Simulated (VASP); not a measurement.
# PaI2 (R-3m) in VASP: single point with PBE+U

Aim: the single point of PaI2 with PBE+U.

Program: VASP 6.6.1. These are calculated values, not measurements. Logs are shortened: lines on timing, memory, paths and dates and some standing lists are left out, and cuts for length are marked.

### Step 1. The cell of the first run

It takes space group R-3m (No. 166, trigonal). Conventional cell: a = 4.955 Å, b = 4.955 Å, c = 22.470 Å, α = 90.00°, β = 90.00°, γ = 120.00°. Pa (site symmetry -3m) has 6 I at 3.39 Å within 4.5 Å. Within 5.0 Å of I (site symmetry 3m) lie 3 Pa at 3.39 Å and 12 I at 4.64 to 4.95 Å.

### Step 2. Single point, PBE+U, collinear spin

Contents of INCAR:

```
PREC = Accurate
ENCUT = 520
EDIFF = 1E-7
ISMEAR = 0
SIGMA = 0.05
LREAL = F
LASPH = T
NELM = 150
ALGO = Normal
ISIF = 2
LWAVE = F
LCHARG = F
ISPIN = 2
MAGMOM = 2 0 0
LORBIT = 11
LMAXMIX = 6
LDAU = T
LDAUTYPE = 2
LDAUL = 3 -1
LDAUU = 3 0
LDAUJ = 0 0
LDAUPRINT = 1
GGA = PE
NBANDS = 24
```

Contents of KPOINTS:

```
Automatic mesh
0
Gamma
  4 4 4
```

Contents of POSCAR:

```
PaI2
1.0
    2.4773251161      1.4302843227      7.4898868445
   -2.4773251161      1.4302843227      7.4898868445
    0.0000000000     -2.8605686453      7.4898868445
Pa I
1 2
Direct
    0.0000000000      0.0000000000      0.0000000000
    0.2520000000      0.2520000000      0.2520000000
    0.7480000000      0.7480000000      0.7480000000
```

Potentials or basis: VASP PAW PBE potentials, release 64 (Pa, I).

On the command line:

```sh
$ cat potpaw_PBE.64/Pa/POTCAR potpaw_PBE.64/I/POTCAR > POTCAR
$ mpirun -np 1 vasp_std > vasp.out
```

OUTCAR:

```text
PREC = Accurate
   ENCUT = 520
   EDIFF = 1E-7
   ISMEAR = 0
   LREAL = F
   LASPH = T
   NELM = 150
   ISIF = 2
   ISPIN = 2
   LORBIT = 11
   GGA = PE

 ion  position               nearest neighbor table
   1  0.000  0.000  0.000-   3 3.39   3 3.39   2 3.39   2 3.39   3 3.39   2 3.39
   2  0.252  0.252  0.252-   1 3.39   1 3.39   1 3.39
   3  0.748  0.748  0.748-   1 3.39   1 3.39   1 3.39

  LATTYP: Found a trigonal (rhomboedric) cell.
 ALAT       =     8.0175593492
 COS(alpha) =     0.8090535273

  Lattice vectors:

 A1 = (   2.4773251161,   1.4302843227,   7.4898868445)
 A2 = (  -2.4773251161,   1.4302843227,   7.4898868445)
 A3 = (   0.0000000000,  -2.8605686453,   7.4898868445)

Analysis of symmetry for initial positions (statically):
=====================================================================
 Subroutine PRICEL returns:
 Original cell was already a primitive cell.

 Routine SETGRP: Setting up the symmetry group for a
 trigonal (rhombohedral) supercell.

 Subroutine GETGRP returns: Found 12 space group operations
 (whereof 12 operations were pure point group operations)
 out of a pool of 12 trial point group operations.

The static configuration has the point symmetry D_3d.

Analysis of symmetry for dynamics (positions and initial velocities):
=====================================================================
 Subroutine PRICEL returns:
 Original cell was already a primitive cell.

 Routine SETGRP: Setting up the symmetry group for a
 trigonal (rhombohedral) supercell.

 Subroutine GETGRP returns: Found 12 space group operations
 (whereof 12 operations were pure point group operations)
 out of a pool of 12 trial point group operations.

The dynamic configuration has the point symmetry D_3d.

Analysis of structural, dynamic, and magnetic symmetry:
=====================================================================
 Subroutine PRICEL returns:
 Original cell was already a primitive cell.

 Routine SETGRP: Setting up the symmetry group for a
 trigonal (rhombohedral) supercell.

 Subroutine GETGRP returns: Found 12 space group operations
 (whereof 12 operations were pure point group operations)
 out of a pool of 12 trial point group operations.

The overall configuration has the point symmetry D_3d.

 Subroutine INISYM returns: Found 12 space group operations
 (whereof 12 operations are pure point group operations),
 and found     1 'primitive' translations

----------------------------------------------------------------------------------------

                                     Primitive cell

  volume of cell :     159.2326

  direct lattice vectors                    reciprocal lattice vectors
     2.477325116  1.430284323  7.489886844     0.201830594  0.116526948  0.044504455
[... 124 lines left out ...]
  0.0080  0.0000  0.0000 -0.0035  0.0000  0.0000  0.0000
  0.0000  0.1463  0.0000 -0.0000  0.1889  0.0000  0.0000
  0.0000  0.0000  0.2557  0.0000  0.0000  0.1889  0.0000
 -0.0035 -0.0000  0.0000  0.0084  0.0000  0.0000  0.0000
  0.0000  0.1889  0.0000  0.0000  0.2557 -0.0000  0.0000
  0.0000  0.0000  0.1889  0.0000 -0.0000  0.1463 -0.0000
  0.0000  0.0000  0.0000  0.0000  0.0000 -0.0000  0.9356

spin component  2

  0.0056  0.0000  0.0000 -0.0051 -0.0000 -0.0000  0.0000
  0.0000  0.0064 -0.0000 -0.0000  0.0011 -0.0000 -0.0000
  0.0000 -0.0000  0.0022  0.0000  0.0000  0.0011  0.0000
 -0.0051 -0.0000  0.0000  0.0049  0.0000  0.0000 -0.0000
 -0.0000  0.0011  0.0000  0.0000  0.0022  0.0000  0.0000
 -0.0000 -0.0000  0.0011  0.0000  0.0000  0.0064 -0.0000
  0.0000 -0.0000  0.0000 -0.0000  0.0000 -0.0000  0.0018

 occupancies and eigenvectors

  o =  0.0001  v =  0.0000  0.0000  0.0000  0.0000  0.0000  0.0000  0.0000 -0.6838  0.0000  0.0000 -0.7297 -0.0000  0.0000  0.0000      0.0000  0.0000  0.0000  0.0000  0.0000  0.0000  0.0000  0.0000  0.0000  0.0000  0.0000  0.0000  0.0000  0.0000
  o =  0.0018  v =  0.0000  0.0000  0.0000  0.0000  0.0000  0.0000  0.0000 -0.0000 -0.0000  0.0000  0.0000  0.0000 -0.0000 -1.0000      0.0000  0.0000  0.0000  0.0000  0.0000  0.0000  0.0000  0.0000  0.0000  0.0000  0.0000  0.0000  0.0000  0.0000
  o =  0.0019  v =  0.0000  0.0000  0.0000  0.0000  0.0000  0.0000  0.0000 -0.0000 -0.2474 -0.0000 -0.0000  0.9689  0.0000  0.0000      0.0000  0.0000  0.0000  0.0000  0.0000  0.0000  0.0000  0.0000  0.0000  0.0000  0.0000  0.0000  0.0000  0.0000
  o =  0.0019  v =  0.0000  0.0000  0.0000  0.0000  0.0000  0.0000  0.0000  0.0000  0.0000 -0.9689  0.0000 -0.0000  0.2474 -0.0000      0.0000  0.0000  0.0000  0.0000  0.0000  0.0000  0.0000  0.0000  0.0000  0.0000  0.0000  0.0000  0.0000  0.0000
  o =  0.0044  v = -0.0000 -0.7994  0.0000 -0.0000  0.6008 -0.0001 -0.0000  0.0000  0.0000  0.0000  0.0000  0.0000  0.0000  0.0000      0.0000  0.0000  0.0000  0.0000  0.0000  0.0000  0.0000  0.0000  0.0000  0.0000  0.0000  0.0000  0.0000  0.0000
  o =  0.0044  v =  0.0000  0.0001  0.6008  0.0000 -0.0000 -0.7994  0.0000  0.0000  0.0000  0.0000  0.0000  0.0000  0.0000  0.0000      0.0000  0.0000  0.0000  0.0000  0.0000  0.0000  0.0000  0.0000  0.0000  0.0000  0.0000  0.0000  0.0000  0.0000
  o =  0.0046  v = -0.7240  0.0000  0.0000 -0.6898 -0.0000 -0.0000 -0.0000  0.0000  0.0000  0.0000  0.0000  0.0000  0.0000  0.0000      0.0000  0.0000  0.0000  0.0000  0.0000  0.0000  0.0000  0.0000  0.0000  0.0000  0.0000  0.0000  0.0000  0.0000
  o =  0.0067  v =  0.0000  0.0000  0.0000  0.0000  0.0000  0.0000  0.0000 -0.0000  0.0000 -0.2474  0.0000  0.0000 -0.9689  0.0000      0.0000  0.0000  0.0000  0.0000  0.0000  0.0000  0.0000  0.0000  0.0000  0.0000  0.0000  0.0000  0.0000  0.0000
  o =  0.0067  v =  0.0000  0.0000  0.0000  0.0000  0.0000  0.0000  0.0000  0.0000 -0.9689 -0.0000 -0.0000 -0.2474 -0.0000  0.0000      0.0000  0.0000  0.0000  0.0000  0.0000  0.0000  0.0000  0.0000  0.0000  0.0000  0.0000  0.0000  0.0000  0.0000
  o =  0.0103  v =  0.0000  0.0000  0.0000  0.0000  0.0000  0.0000  0.0000 -0.7297 -0.0000  0.0000  0.6838  0.0000  0.0000 -0.0000      0.0000  0.0000  0.0000  0.0000  0.0000  0.0000  0.0000  0.0000  0.0000  0.0000  0.0000  0.0000  0.0000  0.0000
  o =  0.0117  v = -0.6898 -0.0000 -0.0000  0.7240  0.0000  0.0000  0.0000  0.0000  0.0000  0.0000  0.0000  0.0000  0.0000  0.0000      0.0000  0.0000  0.0000  0.0000  0.0000  0.0000  0.0000  0.0000  0.0000  0.0000  0.0000  0.0000  0.0000  0.0000
  o =  0.3976  v =  0.0000  0.6008 -0.0000 -0.0000  0.7994 -0.0000 -0.0000  0.0000  0.0000  0.0000  0.0000  0.0000  0.0000  0.0000      0.0000  0.0000  0.0000  0.0000  0.0000  0.0000  0.0000  0.0000  0.0000  0.0000  0.0000  0.0000  0.0000  0.0000
  o =  0.3976  v = -0.0000 -0.0000 -0.7994 -0.0000 -0.0000 -0.6008 -0.0000  0.0000  0.0000  0.0000  0.0000  0.0000  0.0000  0.0000      0.0000  0.0000  0.0000  0.0000  0.0000  0.0000  0.0000  0.0000  0.0000  0.0000  0.0000  0.0000  0.0000  0.0000
  o =  0.9356  v = -0.0000  0.0000 -0.0000  0.0000  0.0000 -0.0000  1.0000  0.0000  0.0000  0.0000  0.0000  0.0000  0.0000  0.0000      0.0000  0.0000  0.0000  0.0000  0.0000  0.0000  0.0000  0.0000  0.0000  0.0000  0.0000  0.0000  0.0000  0.0000

 number of electron      26.9999998 magnetization       2.9998986

 Free energy of the ion-electron system (eV)
  ---------------------------------------------------
  ext. energy  EPLUGINS =         0.00000000
  ---------------------------------------------------
  free energy    TOTEN  =       -12.13121497 eV

  energy without entropy =      -12.12789136  energy(sigma->0) =      -12.12955316

 E-fermi :   4.2597     XC(G=0):  -7.3710

 val. band max:        4.2495180943   @ k =   0.2500  -0.0000   0.0000
 cond. band min:       4.3433026411   @ k =   0.2500  -0.0000   0.0000
 fundamental gap:      0.0937845468
 Fermi energy:         4.2597032137

 spin component 1

 k-point     1 :       0.0000    0.0000    0.0000
  band No.  band energies     occupation
      1     -38.8957      1.00000
      2     -15.7974      1.00000
      3     -15.4148      1.00000
      4     -15.4148      1.00000
      5     -10.0931      1.00000
      6      -9.7193      1.00000
[... 340 lines left out ...]
     23       6.0907      0.00000
     24       6.0956      0.00000
 Fermi energy:         4.2597032137

 spin component 2

 k-point     1 :       0.0000    0.0000    0.0000
  band No.  band energies     occupation
      1     -37.7548      1.00000
      2     -14.9332      1.00000
      3     -14.3346      1.00000
      4     -14.3346      1.00000
      5     -10.0827      1.00000
      6      -9.7243      1.00000
[... 340 lines left out ...]
     23       7.0881      0.00000
     24       7.1334      0.00000

------------------------ aborting loop because EDIFF is reached ----------------------------------------

  FORCE on cell =-STRESS in cart. coord.  units (eV):
  Direction    XX          YY          ZZ          XY          YZ          ZX
  --------------------------------------------------------------------------------------
  -------------------------------------------------------------------------------------
  Total       -4.7432211     -4.7432211     -1.4833622      0.0000000     -0.0000000      0.0000000
  in kB      -47.7256728    -47.7256728    -14.9253971      0.0000000     -0.0000000      0.0000000
  external PRESSURE =     -36.7922476 kB  Pullay stress =       0.0000000 kB

 VOLUME and BASIS-vectors are now :
 -----------------------------------------------------------------------------
  energy-cutoff  :      520.00
  volume of cell :      159.23
      direct lattice vectors                 reciprocal lattice vectors
     2.477325116  1.430284323  7.489886844     0.201830594  0.116526948  0.044504455
    -2.477325116  1.430284323  7.489886844    -0.201830594  0.116526948  0.044504455
     0.000000000 -2.860568645  7.489886844     0.000000000 -0.233053896  0.044504455

 POSITION                                       TOTAL-FORCE (eV/Angst)
 -----------------------------------------------------------------------------------
      0.00000      0.00000      0.00000         0.000000     -0.000000      0.000000
      0.00000      0.00000      5.66235         0.000000      0.000000      0.396005
      0.00000      0.00000     16.80731         0.000000     -0.000000     -0.396005
 -----------------------------------------------------------------------------------
    total drift:                               -0.000000     -0.000000     -0.000000

  FREE ENERGIE OF THE ION-ELECTRON SYSTEM (eV)
  ---------------------------------------------------
  free  energy   TOTEN  =       -12.1312149683 eV

  energy  without entropy=      -12.1278913605  energy(sigma->0) =      -12.12955316

 total charge

# of ion       s       p       d       f       tot
--------------------------------------------------
    1        2.087   5.748   0.741   1.776  10.351
    2        1.504   2.762   0.021   0.000   4.287
    3        1.504   2.762   0.021   0.000   4.287
--------------------------------------------------
tot          5.094  11.273   0.782   1.776  18.925

 magnetization (x)

# of ion       s       p       d       f       tot
--------------------------------------------------
    1        0.041   0.025   0.459   1.719   2.243
    2        0.001  -0.043   0.016   0.000  -0.027
    3        0.001  -0.043   0.016   0.000  -0.027
--------------------------------------------------
tot          0.042  -0.061   0.490   1.719   2.190
```

Wall time 3.3 min (1 thread of Intel Xeon 6975P-C (Granite Rapids), shared host); peak memory 0.69 GiB.

Results:

| Quantity | Value |
| --- | --- |
| Free energy | -12.1312 eV |
| Pressure | -3.7 GPa |
| Largest force | 0.396 eV/Å |
| Band gap on the k mesh | zero (filled and empty bands overlap) |
| Net moment | 3.00 μB per cell |
| Site moments | Pa +2.24; I -0.03 μB |
| Valence electrons inside the program's atomic spheres | Pa 10.35; I 4.29 |

Forces on the atoms (eV/Å):
```
Pa   0.000  0.000  0.000
I    0.000  0.000  0.396
I    0.000  0.000 -0.396
```

Eigenvalues of the final occupation matrices:
```tsv
site	spin	trace	eigenvalues
site 1 f	1	1.76	0.00 0.00 0.00 0.01 0.40 0.40 0.94
site 1 f	2	0.03	0.00 0.00 0.00 0.00 0.01 0.01 0.01
```

Caveat: the k points lie up to 0.37 Å⁻¹ apart; spin-orbit coupling is left out, which moves the levels of the heavy elements.

The gap in the log of VASP goes by the Fermi energy; the results here count the filled bands.